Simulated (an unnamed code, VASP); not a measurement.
One calculation of Be2CdO3, two programs

```
Be Cd O
1.0
    -2.70070    2.79671    2.81256
     2.70070   -2.79671    2.81256
     2.70070    2.79671   -2.81256
Be Cd O
2 1 3
Direct
  0.00000 0.00000 0.00000
  0.50000 0.50000 0.00000
  0.00000 0.50000 0.50000
  0.24938 0.24938 0.00000
  0.75062 0.75062 0.00000
  0.50000 0.00000 0.50000
```

Alike in both runs: functional PBE; k mesh 3 × 3 × 3; occupations gaussian, width 0.15 eV; no spin polarisation.

The unnamed code relaxed the structure, and its values are those at the end. VASP's run is a single point on that final structure, the one shown.

|  | VASP | unnamed code |
| --- | --- | --- |
| version | VASP 6.6.1 | unnamed code |
| potentials or method | VASP PAW PBE potentials, release 64 (Be, Cd_sv_GW, O) | scalar-relativistic, plane waves, PAW |
| plane-wave cutoff (eV) | 700 | 420 |
| valence electrons in the cell | 42 | 42 |

The unnamed code gave:

```
gap on the k mesh at the Fermi level (eV) : none
pressure (GPa)                            : 0.2
```

Q: What did VASP give for the same quantities?

A: gap on the k mesh at the Fermi level (eV): none; pressure (GPa): -0.6.

A gap of «none» marks a metal or a gap that the smearing closes.

The k mesh is coarse, so the values compare programs but aren't converged.

Time and hardware:

- unnamed code: 17 s of wall time on 1 thread of an Intel Xeon Platinum 8259CL (Skylake/Cascade Lake), started by `dft run input.yaml --threads 1 --pin off --max-ram 2560MiB --backend cpu --events-out ev --progress --plain --runs-dir out`.

Each time is that of a single run on a host shared with other jobs, which can slow it. The unnamed code's time covers its whole relaxation, of 10 steps. The unnamed code was a development build.
